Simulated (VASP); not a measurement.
Input of a VASP 6.6.1 run:

INCAR

```
  PREC = Accurate
  ENCUT = 500
  EDIFF = 1E-6
  ISMEAR = -1
  SIGMA = 0.1
  LREAL = F
  LASPH = T
  NELM = 120
  ALGO = Normal
  ISIF = 2
  LWAVE = F
  LCHARG = F
  NBANDS = 12
  GGA_COMPAT = F
```

The input KPOINTS:

```
Automatic mesh
0
Gamma
  5 5 5
```

File POSCAR:

```
Tl
1.0
    4.9092270000      0.0000000000      0.0000000000
    0.0000000000      4.9092270000      0.0000000000
    0.0000000000      0.0000000000      4.9092270000
Tl
1
Direct
    0.0000000000      0.0000000000      0.0000000000
```

Potentials or basis: VASP PAW LDA potentials, release 64 (Tl_d).

Launch:

```console
$ cat potpaw_LDA.64/Tl_d/POTCAR > POTCAR
$ mpirun -np 1 vasp_std > vasp.out
```

Task: What does it give for the pressure?

Result: -1.5 GPa.

Task: Predict the band gap on the k mesh.

Result: Zero (an odd number of electrons rules out a gap without spin polarisation).

Caveat: spin-orbit coupling is left out, which moves the levels of the heavy elements.

Cost: the LDA single point behind this took 10 s (wall time) on one MPI rank of Intel Xeon 8259CL. The host was shared, so the time is rough.
